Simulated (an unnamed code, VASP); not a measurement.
# One calculation of P, two programs

The input INCAR:

```
SYSTEM = P
ALGO     = Normal         ! electronic algorithm
EDIFF    = 1E-6           ! SCF threshold, eV
EDIFFG   = -0.01          ! ionic threshold
ENCUT    = 600            ! plane-wave cutoff, eV
GGA      = PE             ! functional
IBRION   = 2              ! ionic algorithm
ISIF     = 3              ! what is computed and relaxed
ISMEAR   = 0              ! smearing method
LASPH    = .True.         ! aspherical terms in the spheres
LCHARG   = .False.        ! write CHGCAR
LREAL    = .False.        ! projectors in reciprocal space
LWAVE    = .False.        ! write WAVECAR
NELM     = 100            ! most SCF steps
NSW      = 100            ! ionic steps
PREC     = Accurate       ! precision mode
SIGMA    = 0.02           ! smearing width, eV
```

File KPOINTS:

```
k-points
0
Gamma
  4 4 4
  0 0 0
```

POSCAR

```
P
1.0
    5.0437709281     -4.4854073610      0.0000000000
    5.0437709281      4.4854073610      0.0000000000
   -0.0139391992      0.0000000000      5.8353940962
P
8
Direct
    0.8387263994      0.8387263994      0.2523464082
    0.1612736006      0.1612736006      0.7476535918
    0.7147552175      0.7147552175      0.5637277452
    0.2852447825      0.2852447825      0.4362722548
    0.5261292843      0.7722063239      0.2559396357
    0.2277936761      0.4738707157      0.7440603643
    0.4738707157      0.2277936761      0.7440603643
    0.7722063239      0.5261292843      0.2559396357
```

Input for the unnamed code:

```yaml
crystal:
  lattice:
    - [5.0437709281, -4.485407361, 0.0]
    - [5.0437709281, 4.485407361, 0.0]
    - [-0.0139391992, 0.0, 5.8353940962]
  atoms:
    - { symbol: P, position: [0.8387263994, 0.8387263994, 0.2523464082] }
    - { symbol: P, position: [0.1612736006, 0.1612736006, 0.7476535918] }
    - { symbol: P, position: [0.7147552175, 0.7147552175, 0.5637277452] }
    - { symbol: P, position: [0.2852447825, 0.2852447825, 0.4362722548] }
    - { symbol: P, position: [0.5261292843, 0.7722063239, 0.2559396357] }
    - { symbol: P, position: [0.2277936761, 0.4738707157, 0.7440603643] }
    - { symbol: P, position: [0.4738707157, 0.2277936761, 0.7440603643] }
    - { symbol: P, position: [0.7722063239, 0.5261292843, 0.2559396357] }
basis:
  ecutwfc: 420
kpoints:
  mp_grid: { grid: [4, 4, 4] }
hamiltonian:
  xc: pbe
scf:
  occupations: { method: gaussian, width: 0.02 }
output:
  forces: true
  stress: true
  eigenvalues: true
relax:
  adjacent_minimum: "off"
  f_tol: 0.01
  max_steps: 80
  cell: { stress_tol: 0.05 }
```

Alike in both runs: task relaxation of cell and atoms; functional PBE; k mesh 4 × 4 × 4; occupations gaussian, width 0.02 eV; no spin polarisation.

|  | VASP | unnamed code |
| --- | --- | --- |
| version | VASP 6.6.1 | unnamed code |
| potentials or method | VASP PAW PBE potentials, release 64 (P) | scalar-relativistic, plane waves, PAW |
| plane-wave cutoff (eV) | 600 | 420 |
| valence electrons in the cell | 40 | 40 |

VASP gave:

```
gap on the k mesh at the Fermi level, each at its own relaxed structure (eV)  : 3.60
relaxed volume (Å³/atom)                                                      : 34.95
relaxed length of the cell vector where the two differ most in proportion (Å) : 6.887
```

**Question.** Which values does the unnamed code return?

**Answer.** gap on the k mesh at the Fermi level, each at its own relaxed structure (eV): 3.52; relaxed volume (Å³/atom): 34.48; relaxed length of the cell vector where the two differ most in proportion (Å): 6.850.
